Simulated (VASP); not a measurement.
# Pt (P6_3/mmc) in VASP: further runs, part 3 of 3

VASP 6.6.1.

**4. Single point, LDA**

This run uses another cell than the first one, of 15.18 Å³/atom.

Input file INCAR:

```
PREC     = Accurate       # precision mode
ENCUT    = 500            # plane-wave cutoff, eV
EDIFF    = 1E-6           # SCF threshold, eV
ISMEAR   = 1              # smearing method
SIGMA    = 0.05           # smearing width, eV
LREAL    = False          # projectors in reciprocal space
LASPH    = True           # aspherical terms in the spheres
NELM     = 120            # most SCF steps
ALGO     = Normal         # electronic algorithm
ISIF     = 2              # what is computed and relaxed
LWAVE    = False          # write WAVECAR
LCHARG   = False          # write CHGCAR
NBANDS   = 17             # bands
GGA_COMPAT= False
```

Input file KPOINTS:

```
Automatic mesh
0
Gamma
  12 12 6
```

Input file POSCAR:

```
Pt
1.0
    2.7233547541      0.0000000000      0.0000000000
   -1.3616773770      2.3584943924      0.0000000000
    0.0000000000      0.0000000000      4.7273674930
Pt
2
Direct
    0.6666666667      0.3333333333      0.7500000000
    0.3333333333      0.6666666667      0.2500000000
```

Started as:

```bash
cat potpaw_LDA.64/Pt/POTCAR > POTCAR
mpirun -np 1 vasp_std > vasp.out
```

Wall time 16 s (1 thread of Intel Xeon 8481C, shared host); peak memory 0.15 GiB.

It converged, with:

- Free energy: -14.8624 eV
- Pressure: -5.4 GPa
- Band gap on the k mesh: zero (bands 10 and 11 overlap by 1.37 eV)

Stress tensor (GPa, compression positive):
```
-5.31  0.00  0.00
 0.00 -5.31  0.00
 0.00  0.00 -5.61
```

Levels at points of the mesh, in eV from the Fermi level:
```
           k point  band 7  band 8  band 9  band 10  band 11  band 12  band 13  band 14
(0.00, 0.00, 0.00)   -3.25   -1.89   -1.89    -0.88    -0.20    -0.20     4.94    15.06
(0.50, 0.00, 0.00)   -2.77    0.05    0.34     0.56     2.36     3.90     7.46     9.02
(0.00, 0.00, 0.50)   -3.64   -3.64   -0.81    -0.81    -0.81    -0.81    12.20    12.20
(0.50, 0.00, 0.50)   -0.93   -0.93    0.46     0.46     1.71     1.71     6.77     6.77
```

Caveat: the cell stands under tension; spin-orbit coupling is left out, which moves the levels of the heavy elements.

**5. Single point, LDA**

This run uses another cell than the first one, of 15.81 Å³/atom.

Input file INCAR:

```
  PREC = Accurate
  ENCUT = 500
  EDIFF = 1E-6
  ISMEAR = 1
  SIGMA = 0.05
  LREAL = False
  LASPH = True
  NELM = 120
  ALGO = Normal
  ISIF = 2
  LWAVE = False
  LCHARG = False
  NBANDS = 17
  GGA_COMPAT = False
```

Input file KPOINTS:

```
regular mesh
0
Gamma
  12 12 6
```

Input file POSCAR:

```
Pt
1.0
    2.7606656200      0.0000000000      0.0000000000
   -1.3803328100      2.3908065500      0.0000000000
    0.0000000000      0.0000000000      4.7921340000
Pt
2
Direct
    0.6666666667      0.3333333333      0.7500000000
    0.3333333333      0.6666666667      0.2500000000
```

Potentials or basis: VASP PAW LDA potentials, release 64 (Pt).

Started as:

```bash
cat potpaw_LDA.64/Pt/POTCAR > POTCAR
mpirun -np 1 vasp_std > vasp.out
```

OUTCAR:

```text
PREC = Accurate
   ENCUT = 500
   EDIFF = 1E-6
   ISMEAR = 1
   LREAL = False
   LASPH = True
   NELM = 120
   ISIF = 2

 ion  position               nearest neighbor table
   1  0.667  0.333  0.750-   2 2.88   2 2.88   2 2.88   2 2.88   2 2.88   2 2.88
   2  0.333  0.667  0.250-   1 2.88   1 2.88   1 2.88   1 2.88   1 2.88   1 2.88

  LATTYP: Found a hexagonal cell.
 ALAT       =     2.7606656200
 C/A-ratio  =     1.7358618028

  Lattice vectors:

 A1 = (   2.7606656200,   0.0000000000,   0.0000000000)
[... 667 lines left out ...]

------------------------ aborting loop because EDIFF is reached ----------------------------------------

  FORCE on cell =-STRESS in cart. coord.  units (eV):
  Direction    XX          YY          ZZ          XY          YZ          ZX
  --------------------------------------------------------------------------------------
  -------------------------------------------------------------------------------------
  Total       -3.0743394     -3.0743394     -2.9209426      0.0000000     -0.0000000      0.0000000
  in kB     -155.7310449   -155.7310439   -147.9607123      0.0000000     -0.0000000      0.0000000
  external PRESSURE =    -153.1409337 kB  Pullay stress =       0.0000000 kB

 VOLUME and BASIS-vectors are now :
 -----------------------------------------------------------------------------
  energy-cutoff  :      500.00
  volume of cell :       31.63
      direct lattice vectors                 reciprocal lattice vectors
     2.760665620  0.000000000  0.000000000     0.362231482  0.209134445  0.000000000
    -1.380332810  2.390806550  0.000000000     0.000000000  0.418268889  0.000000000
     0.000000000  0.000000000  4.792134000     0.000000000  0.000000000  0.208675300

 POSITION                                       TOTAL-FORCE (eV/Angst)
 -----------------------------------------------------------------------------------
      1.38033      0.79694      3.59410        -0.000000     -0.000000      0.000000
     -0.00000      1.59387      1.19803         0.000000      0.000000      0.000000
 -----------------------------------------------------------------------------------
    total drift:                               -0.000000      0.000000     -0.000000

  FREE ENERGIE OF THE ION-ELECTRON SYSTEM (eV)
  ---------------------------------------------------
  free  energy   TOTEN  =       -14.7797716837 eV

  energy  without entropy=      -14.7794469242  energy(sigma->0) =      -14.77966343
```

stdout:

```text
POSCAR found type information on POSCAR Pt
 POSCAR found :  1 types and       2 ions
 scaLAPACK will be used
 LDA part: xc-table for (Slater(with rela. corr.)+CA(PZ))
 , standard interpolation
 POSCAR, INCAR and KPOINTS ok, starting setup
 FFT: planning ... GRIDC
 FFT: planning ... GRID_SOFT
 FFT: planning ... GRID
 WAVECAR not read
 entering main loop
```

Run time: 14 s. Hardware: 1 thread of Intel Xeon 8481C, shared host; peak memory 0.15 GiB.

Results:

| Property | Result |
| --- | --- |
| Free energy | -14.7798 eV |
| Pressure | -15.3 GPa |
| Band gap on the k mesh | zero (bands 10 and 11 overlap by 1.27 eV) |

Stress tensor (GPa, compression positive):
```
-15.57   0.00   0.00
  0.00 -15.57   0.00
  0.00   0.00 -14.80
```

Levels at points of the mesh, in eV from the Fermi level:
| k point | band 6 | band 7 | band 8 | band 9 | band 10 | band 11 | band 12 | band 13 | band 14 | band 15 |
| --- | --- | --- | --- | --- | --- | --- | --- | --- | --- | --- |
| (0.00, 0.00, 0.00) | -3.05 | -3.05 | -1.77 | -1.77 | -0.70 | -0.19 | -0.19 | 4.67 | 15.14 | 15.68 |
| (0.50, 0.00, 0.00) | -2.92 | -2.57 | 0.04 | 0.31 | 0.51 | 2.28 | 3.75 | 7.25 | 8.82 | 9.48 |
| (0.00, 0.00, 0.50) | -3.40 | -3.40 | -3.40 | -0.76 | -0.76 | -0.76 | -0.76 | 11.91 | 11.91 | 15.54 |
| (0.50, 0.00, 0.50) | -1.77 | -0.84 | -0.84 | 0.42 | 0.42 | 1.72 | 1.72 | 6.45 | 6.45 | 14.12 |

Caveat: the cell stands under tension; spin-orbit coupling is left out, which moves the levels of the heavy elements.

**6. Single point, LDA**

This run uses another cell than the first one, of 14.55 Å³/atom.

Input file INCAR:

```
ALGO     = Normal         # electronic algorithm
EDIFF    = 1E-6           # SCF threshold, eV
ENCUT    = 500            # plane-wave cutoff, eV
GGA_COMPAT= F            
ISIF     = 2              # what is computed and relaxed
ISMEAR   = 1              # smearing method
LASPH    = T              # aspherical terms in the spheres
LCHARG   = F              # write CHGCAR
LREAL    = F              # projectors in reciprocal space
LWAVE    = F              # write WAVECAR
NBANDS   = 17             # bands
NELM     = 120            # most SCF steps
PREC     = Accurate       # precision mode
SIGMA    = 0.05           # smearing width, eV
```

Input file KPOINTS:

```
k-points
0
Gamma
  12 12 6
```

Input file POSCAR:

```
Pt
1.0
    2.6849925349      0.0000000000      0.0000000000
   -1.3424962675      2.3252717362      0.0000000000
    0.0000000000      0.0000000000      4.6607759821
Pt
2
Direct
    0.6666666667      0.3333333333      0.7500000000
    0.3333333333      0.6666666667      0.2500000000
```

Potentials or basis: VASP PAW LDA potentials, release 64 (Pt).

Started as:

```bash
cat potpaw_LDA.64/Pt/POTCAR > POTCAR
mpirun -np 1 vasp_std > vasp.out
```

Wall time 16 s (1 thread of Intel Xeon 8481C, shared host); peak memory 0.15 GiB.

It converged, with:

```
Free energy            : -14.8551 eV
Pressure               : 7.6 GPa
Band gap on the k mesh : zero (bands 10 and 11 overlap by 1.48 eV)
```

Stress tensor (GPa, compression positive):
```
8.18 0.00 0.00
0.00 8.18 0.00
0.00 0.00 6.42
```

Levels at points of the mesh, in eV from the Fermi level:
```
           k point  band 8  band 9  band 10  band 11  band 12  band 13
(0.00, 0.00, 0.00)   -2.03   -2.03    -1.07    -0.21    -0.21     5.25
(0.50, 0.00, 0.00)    0.06    0.38     0.61     2.46     4.06     7.70
(0.00, 0.00, 0.50)   -3.89   -0.87    -0.87    -0.87    -0.87    12.50
(0.50, 0.00, 0.50)   -1.03    0.51     0.51     1.70     1.70     7.12
```

Caveat: the cell stands under pressure; spin-orbit coupling is left out, which moves the levels of the heavy elements.

**7. Summary**

| cell | gap on the mesh (eV) | pressure (GPa) |
| --- | --- | --- |
| a = 2.797, b = 2.797, c = 4.855 Å, angles 90.0, 90.0, 120.0°, 2 atoms | none | -22.8 |
| a = 2.832, b = 2.832, c = 4.917 Å, angles 90.0, 90.0, 120.0°, 2 atoms | none | -28.4 |
| a = 2.723, b = 2.723, c = 4.727 Å, angles 90.0, 90.0, 120.0°, 2 atoms | none | -5.4 |
| a = 2.761, b = 2.761, c = 4.792 Å, angles 90.0, 90.0, 120.0°, 2 atoms | none | -15.3 |
| a = 2.685, b = 2.685, c = 4.661 Å, angles 90.0, 90.0, 120.0°, 2 atoms | none | 7.6 |

Alike in all rows: task single point; level LDA; potentials or basis VASP PAW LDA potentials, release 64 (Pt); no spin polarisation; k mesh 12 × 12 × 6; cutoff (eV) 500; smearing methfessel-paxton 0.05 eV.

Caveats: spin-orbit coupling is left out, which moves the levels of the heavy elements; the cell stands under tension (at least some runs); the cell stands under pressure (at least some runs).

Total energies depend on the potentials used, so only differences within one code and one set of settings carry meaning.
